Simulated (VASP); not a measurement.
# Zr in VASP: single point with PBEsol+D4

Aim: the single point of Zr with PBEsol+D4.

Program: VASP 6.6.1. These are calculated values, not measurements. Logs are shortened: lines on timing, memory, paths and dates and some standing lists are left out, and cuts for length are marked.

## 1. The cell of the first run

The cell holds a slab with vacuum, 4 atoms: a = 3.125 Å, b = 3.125 Å, c = 27.657 Å, α = 90.00°, β = 90.00°, γ = 120.00°.

## 2. Single point, PBEsol+D4

Contents of INCAR:

```
PREC = Accurate
ENCUT = 400
EDIFF = 1E-6
ISMEAR = 1
SIGMA = 0.1
LREAL = False
LASPH = True
NELM = 120
ALGO = Normal
ISIF = 2
LWAVE = False
LCHARG = False
LDIPOL = True
IDIPOL = 3
DIPOL = 0.5 0.5 0.390
GGA = PS
IVDW = 13
NBANDS = 32
GGA_COMPAT = False
NELMDL = -8
```

Contents of KPOINTS:

```
Automatic mesh
0
Gamma
  12 12 1
```

Contents of POSCAR:

```
Zr
1.0
    3.1251708047      0.0000000000      0.0000000000
   -1.5625854024      2.7064773081      0.0000000000
    0.0000000000      0.0000000000     27.6569137865
Zr
4
Direct
    0.6666666667      0.3333333333      0.2531012699
    0.3333333333      0.6666666667      0.3411691974
    0.6666666667      0.3333333333      0.4365620969
    0.3333333333      0.6666666667      0.5299302962
```

Potentials or basis: VASP PAW PBE potentials, release 64 (Zr_sv).

Command:

```bash
$ cat potpaw_PBE.64/Zr_sv/POTCAR > POTCAR
$ mpirun -np 1 vasp_std > vasp.out
```

OUTCAR:

```text
PREC = Accurate
   ENCUT = 400
   EDIFF = 1E-6
   ISMEAR = 1
   LREAL = False
   LASPH = True
   NELM = 120
   ISIF = 2
   GGA = PS
   IVDW = 13
   NELMDL = -8

 ion  position               nearest neighbor table
   1  0.667  0.333  0.253-   2 3.03   2 3.03   2 3.03
   2  0.333  0.667  0.341-   1 3.03   1 3.03   1 3.03   3 3.20   3 3.20   3 3.20
   3  0.667  0.333  0.437-   4 3.15   4 3.15   4 3.15   2 3.20   2 3.20   2 3.20
   4  0.333  0.667  0.530-   3 3.15   3 3.15   3 3.15

  LATTYP: Found a hexagonal cell.
 ALAT       =     3.1251708047
 C/A-ratio  =     8.8497287076

  Lattice vectors:

 A1 = (   3.1251708047,   0.0000000000,   0.0000000000)
 A2 = (  -1.5625854024,   2.7064773081,   0.0000000000)
 A3 = (   0.0000000000,   0.0000000000,  27.6569137865)

Analysis of symmetry for initial positions (statically):
=====================================================================
 Subroutine PRICEL returns:
 Original cell was already a primitive cell.

 Routine SETGRP: Setting up the symmetry group for a
 hexagonal supercell.

 Subroutine GETGRP returns: Found  6 space group operations
 (whereof  6 operations were pure point group operations)
 out of a pool of 24 trial point group operations.

The static configuration has the point symmetry C_3v.

Analysis of symmetry for dynamics (positions and initial velocities):
=====================================================================
 Subroutine PRICEL returns:
 Original cell was already a primitive cell.

 Routine SETGRP: Setting up the symmetry group for a
 hexagonal supercell.

 Subroutine GETGRP returns: Found  6 space group operations
 (whereof  6 operations were pure point group operations)
 out of a pool of 24 trial point group operations.

The dynamic configuration has the point symmetry C_3v.

 Subroutine INISYM returns: Found  6 space group operations
 (whereof  6 operations are pure point group operations),
 and found     1 'primitive' translations

----------------------------------------------------------------------------------------

                                     Primitive cell

  volume of cell :     233.9278

  direct lattice vectors                    reciprocal lattice vectors
     3.125170805  0.000000000  0.000000000     0.319982511  0.184741989  0.000000000
    -1.562585402  2.706477308  0.000000000     0.000000000  0.369483977  0.000000000
     0.000000000  0.000000000 27.656913786     0.000000000  0.000000000  0.036157324

  length of vectors
     3.125170805  3.125170805 27.656913786     0.369483977  0.369483977  0.036157324

  position of ions in fractional coordinates (direct lattice)
     0.666666667  0.333333333  0.253101270
     0.333333333  0.666666667  0.341169197
     0.666666667  0.333333333  0.436562097
     0.333333333  0.666666667  0.529930296

  ion indices of the primitive-cell ions
   primitive index   ion index
                 1           1
                 2           2
                 3           3
                 4           4

----------------------------------------------------------------------------------------

 KPOINTS: Automatic mesh

Automatic generation of k-mesh.
 Grid dimensions read from file:
 generate k-points for:   12   12    1

 Generating k-lattice:

  Cartesian coordinates                     Fractional coordinates (reciprocal lattice)
     0.026665209  0.015395166  0.000000000     0.083333333  0.000000000  0.000000000
     0.000000000  0.030790331  0.000000000     0.000000000  0.083333333  0.000000000
     0.000000000  0.000000000  0.036157324     0.000000000  0.000000000  1.000000000

  Length of vectors
     0.030790331  0.030790331  0.036157324

  Shift w.r.t. Gamma in fractional coordinates (k-lattice)
     0.000000000  0.000000000  0.000000000

 Subroutine IBZKPT returns following result:
 ===========================================

 Found     19 irreducible k-points:

 Following reciprocal coordinates:
            Coordinates               Weight
  0.000000  0.000000  0.000000      1.000000
  0.083333 -0.000000  0.000000      6.000000
  0.166667  0.000000  0.000000      6.000000
  0.250000 -0.000000  0.000000      6.000000
  0.333333  0.000000  0.000000      6.000000
  0.416667  0.000000  0.000000      6.000000
[... 11 lines left out ...]
  0.333333  0.250000  0.000000     12.000000
  0.333333  0.333333  0.000000      2.000000
   k-points           NKPTS =     19   k-points in BZ     NKDIM =     19   number of bands    NBANDS=     32
   number of dos      NEDOS =    301   number of ions     NIONS =      4
   total plane-waves  NPLWV =  72000
   dimension x,y,z NGX =    20 NGY =   20 NGZ =  180
   dimension x,y,z NGXF=    40 NGYF=   40 NGZF=  360
   ions per type =               4
   NGX,Y,Z   is equivalent  to a cutoff of  10.64, 10.64, 10.82 a.u.
   NGXF,Y,Z  is equivalent  to a cutoff of  21.28, 21.28, 21.64 a.u.
 SYSTEM =  unknown system
   PREC   = accura    normal or accurate (medium, high low for compatibility)
   ISTART =      0    job   : 0-new  1-cont  2-samecut
   ICHARG =      2    charge: 1-file 2-atom 10-const
   ISPIN  =      1    spin polarized calculation?
   LNONCOLLINEAR =      F non collinear calculations
   LSORBIT =      F    spin-orbit coupling
   LASPH  =      T    aspherical Exc in radial PAW
   ENCUT  =  400.0 eV  29.40 Ry    5.42 a.u.   5.10  5.10 45.10*2*pi/ulx,y,z
   NELM   =    120;   NELMIN=  2; NELMDL= -8     # of ELM steps
   EDIFF  = 0.1E-05   stopping-criterion for ELM
   LREAL  =      F    real-space projection
   EDIFFG = 0.1E-04   stopping-criterion for IOM
   NSW    =      0    number of steps for IOM
   IBRION =     -1    ionic relax: 0-MD 1-quasi-New 2-CG
   NFREE  =      0    steps in history (QN), initial steepest desc. (CG)
   ISIF   =      2    stress and relaxation
   ISYM   =      2    0-nonsym 1-usesym 2-fastsym
   POTIM  = 0.5000    time-step for ionic-motion
   TEBEG  =    0.0;   TEEND  =   0.0 temperature during run
   PSTRESS=    0.0 pullay stress
   NELECT =      48.0000    total number of electrons
   NUPDOWN=      -1.0000    fix difference up-down
   EMIN   =  10.00;   EMAX   =-10.00  energy-range for DOS
   EFERMI =   0.00;   METHOD = LEGACY
   ISMEAR =     1;   SIGMA  =   0.10  broadening in eV -4-tet -1-fermi 0-gaus
   EFERMI_NEDOS =   21; number of points for ismear=-14 and -15
   IALGO  =     38    algorithm
   IMIX   =      4    mixing-type and parameters
     AMIX     =   0.40;   BMIX     =  1.00
     AMIX_MAG =   1.60;   BMIX_MAG =  1.00
  volume/ion in A,a.u.               =      58.48       394.66
  Fermi-wavevector in a.u.,A,eV,Ry     =   0.965594  1.824708 12.685692  0.932372
  Thomas-Fermi vector in A             =   2.095324
   LORBIT       =      0    0 simple, 1 ext, 2 COOP (PROOUT), +10 PAW based schemes
   GGA     = PS    functional components
   LHFCALC =     F    Hartree Fock is set to
   AEXX    =    0.0000 exact exchange contribution
   IVDW    =    13    specifies the selected vdW correction
   LEPSILON=     F    determine dielectric tensor
   LRPA    =     F    only Hartree local field effects (RPA)
 non-spin polarized calculation
 Methfessel and Paxton  Order N= 1 SIGMA  =   0.10
  energy-cutoff  :      400.00
  volume of cell :      233.93
 maximum number of plane-waves:      4275
   NGX = 11   NGY = 11   NGZ = 91

 dipolmoment           0.000000      0.000000     -0.000064 electrons x Angstroem

 number of electron      48.0000000 magnetization

 dipolmoment           0.000000      0.000000      0.000134 electrons x Angstroem

 Free energy of the ion-electron system (eV)
  ---------------------------------------------------
  ext. energy  EPLUGINS =         0.00000000
  ---------------------------------------------------
  free energy    TOTEN  =       -34.35479459 eV

  energy without entropy =      -34.35187817  energy(sigma->0) =      -34.35382245

 E-fermi :   0.9476     XC(G=0):  -5.0389

 val. band max:        0.9372071746   @ k =   0.0000   0.0000   0.0000
 cond. band min:       0.9578603566   @ k =   0.0833   0.0833   0.0000
 fundamental gap:      0.0206531820
 Fermi energy:         0.9476206328

 k-point     1 :       0.0000    0.0000    0.0000
  band No.  band energies     occupation
      1     -47.8093      2.00000
      2     -47.7518      2.00000
      3     -47.4601      2.00000
      4     -47.3620      2.00000
      5     -26.2106      2.00000
      6     -26.0771      2.00000
[... 24 lines left out ...]
     31       2.1494     -0.00000
     32       2.4350     -0.00000

 k-point     2 :       0.0833   -0.0000    0.0000
  band No.  band energies     occupation
      1     -47.8006      2.00000
      2     -47.7427      2.00000
      3     -47.4512      2.00000
      4     -47.3549      2.00000
      5     -26.1903      2.00000
      6     -26.0659      2.00000
[... 24 lines left out ...]
     31       2.2525     -0.00000
     32       2.3556     -0.00000

 k-point     3 :       0.1667    0.0000    0.0000
  band No.  band energies     occupation
      1     -47.7770      2.00000
      2     -47.7176      2.00000
      3     -47.4268      2.00000
      4     -47.3356      2.00000
      5     -26.1350      2.00000
      6     -26.0379      2.00000
[... 24 lines left out ...]
     31       2.5908     -0.00000
     32       2.7468     -0.00000

 k-point     4 :       0.2500   -0.0000    0.0000
  band No.  band energies     occupation
      1     -47.7445      2.00000
      2     -47.6832      2.00000
      3     -47.3930      2.00000
      4     -47.3094      2.00000
      5     -26.0677      2.00000
      6     -26.0121      2.00000
[... 24 lines left out ...]
     31       2.9699      0.00000
     32       3.3432      0.00000

 k-point     5 :       0.3333    0.0000    0.0000
  band No.  band energies     occupation
      1     -47.7117      2.00000
      2     -47.6484      2.00000
      3     -47.3583      2.00000
      4     -47.2835      2.00000
      5     -26.0988      2.00000
      6     -26.0682      2.00000
[... 409 lines left out ...]
     31       3.7652      0.00000
     32       4.6499      0.00000

 k-point    17 :       0.2500    0.2500    0.0000
  band No.  band energies     occupation
      1     -47.6788      2.00000
      2     -47.6134      2.00000
      3     -47.3229      2.00000
      4     -47.2580      2.00000
      5     -26.1184      2.00000
      6     -26.1120      2.00000
[... 24 lines left out ...]
     31       3.4370      0.00000
     32       3.9451      0.00000

 k-point    18 :       0.3333    0.2500    0.0000
  band No.  band energies     occupation
      1     -47.6667      2.00000
      2     -47.6005      2.00000
      3     -47.3097      2.00000
      4     -47.2488      2.00000
      5     -26.1272      2.00000
      6     -26.1138      2.00000
[... 24 lines left out ...]
     31       3.5185      0.00000
     32       4.4182      0.00000

 k-point    19 :       0.3333    0.3333    0.0000
  band No.  band energies     occupation
      1     -47.6623      2.00000
      2     -47.5958      2.00000
      3     -47.3048      2.00000
      4     -47.2455      2.00000
      5     -26.0303      2.00000
      6     -26.0294      2.00000
[... 24 lines left out ...]
     31       3.5138      0.00000
     32       4.8250      0.00000

------------------------ aborting loop because EDIFF is reached ----------------------------------------

 vacuum level on the upper side and lower side of the slab       (xc-potential included)        -0.224        -0.229

  DFT-D4 for vdW energy calculation

  Edisp (eV):   -0.36794

  FORCE on cell =-STRESS in cart. coord.  units (eV):
  Direction    XX          YY          ZZ          XY          YZ          ZX
  --------------------------------------------------------------------------------------
  -------------------------------------------------------------------------------------
  Total      -0.51564    -0.51564    -0.80603     0.00000     0.00000    -0.00000
  in kB      -3.53160    -3.53160    -5.52055     0.00000     0.00000    -0.00000
  external pressure =       -4.19 kB  Pullay stress =        0.00 kB

 VOLUME and BASIS-vectors are now :
 -----------------------------------------------------------------------------
  energy-cutoff  :      400.00
  volume of cell :      233.93
      direct lattice vectors                 reciprocal lattice vectors
     3.125170805  0.000000000  0.000000000     0.319982511  0.184741989  0.000000000
    -1.562585402  2.706477308  0.000000000     0.000000000  0.369483977  0.000000000
     0.000000000  0.000000000 27.656913786     0.000000000  0.000000000  0.036157324

 POSITION                                       TOTAL-FORCE (eV/Angst)
 -----------------------------------------------------------------------------------
      1.56259      0.90216      7.00000         0.000000     -0.000000     -0.109468
     -0.00000      1.80432      9.43569         0.000000      0.000000      0.066658
      1.56259      0.90216     12.07396        -0.000000      0.000000      0.437030
     -0.00000      1.80432     14.65624         0.000000     -0.000000     -0.394221
 -----------------------------------------------------------------------------------
    total drift:                               -0.000000      0.000000     -0.000005

  FREE ENERGIE OF THE ION-ELECTRON SYSTEM (eV)
  ---------------------------------------------------
  free  energy   TOTEN  =       -34.7227305805 eV

  energy  without entropy=      -34.7198141617  energy(sigma->0) =      -34.72175844

 vacuum level on the upper side and lower side of the slab         5.072         5.066
```

It took 3.7 min on 1 thread of Intel Xeon 8481C, shared host; peak memory 0.28 GiB.

Results:

| Item | Value |
| --- | --- |
| Free energy | -34.7227 eV |
| Largest force | 0.437 eV/Å |
| Band gap on the k mesh | zero (bands 24 and 25 overlap by 1.06 eV) |
| Dispersion energy per atom | -0.092 eV |

Forces in eV/Å, atoms in the order of the input:
```
Zr   0.000  0.000 -0.109
Zr   0.000  0.000  0.067
Zr   0.000  0.000  0.437
Zr   0.000  0.000 -0.394
```

Caveat: the PAW data sets were made with another functional, which shifts forces and pressure a little.

The gap in the log of VASP goes by the Fermi energy; the results here count the filled bands.